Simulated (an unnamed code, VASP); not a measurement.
# AgCl: VASP beside the unnamed code

INCAR

```
  PREC = Accurate
  ENCUT = 600
  EDIFF = 1E-7
  ISMEAR = 0
  SIGMA = 0.02
  LREAL = F
  LASPH = T
  NELM = 80
  ALGO = Normal
  ISIF = 3
  LWAVE = F
  LCHARG = F
  GGA = PE
  IBRION = 2
  NSW = 80
  EDIFFG = -0.01
```

The input KPOINTS:

```
regular mesh
0
Gamma
  10 10 10
```

POSCAR

```
AgCl
1.0
   -2.1324421352      2.1324421352      3.0195662238
    2.1324421352     -2.1324421352      3.0195662238
    2.1324421352      2.1324421352     -3.0195662238
Ag Cl
1 1
Direct
    0.2500000000      0.7500000000      0.5000000000
    0.0000000000      0.0000000000      0.0000000000
```

Input for the unnamed code:

```yaml
crystal:
  lattice:
    - [-2.1324421352, 2.1324421352, 3.0195662238]
    - [2.1324421352, -2.1324421352, 3.0195662238]
    - [2.1324421352, 2.1324421352, -3.0195662238]
  atoms:
    - { symbol: Ag, position: [0.25, 0.75, 0.5] }
    - { symbol: Cl, position: [0.0, 0.0, 0.0] }
basis:
  ecutwfc: 420
kpoints:
  mp_grid: { grid: [10, 10, 10] }
hamiltonian:
  xc: pbe
scf:
  occupations: { method: gaussian, width: 0.02 }
output:
  forces: true
  stress: true
  eigenvalues: true
relax:
  adjacent_minimum: "off"
  f_tol: 0.01
  max_steps: 60
  cell: { stress_tol: 0.1 }
```

Alike in both runs: task relaxation of cell and atoms; functional PBE; k mesh 10 × 10 × 10; occupations gaussian, width 0.02 eV; no spin polarisation.

|  | VASP | unnamed code |
| --- | --- | --- |
| version | VASP 6.6.1 | unnamed code |
| potentials or method | VASP PAW PBE potentials, release 64 (Ag, Cl), cutoff 600 eV | scalar-relativistic, plane waves, PAW |
| valence electrons in the cell | 18 | 26 |

VASP gave:

```
gap on the k mesh at the Fermi level, each at its own relaxed structure (eV) : 1.29
relaxed volume (Å³/atom)                                                     : 27.73
relaxed cell length with the largest relative difference (Å)                 : 4.282
```

What did the unnamed code give for the same quantities?

gap on the k mesh at the Fermi level, each at its own relaxed structure (eV): 1.29; relaxed volume (Å³/atom): 27.80; relaxed cell length with the largest relative difference (Å): 4.285.

VASP's potentials hold 18 valence electrons a cell and the unnamed code's 26, so a difference there can come from the potentials and not from the codes.
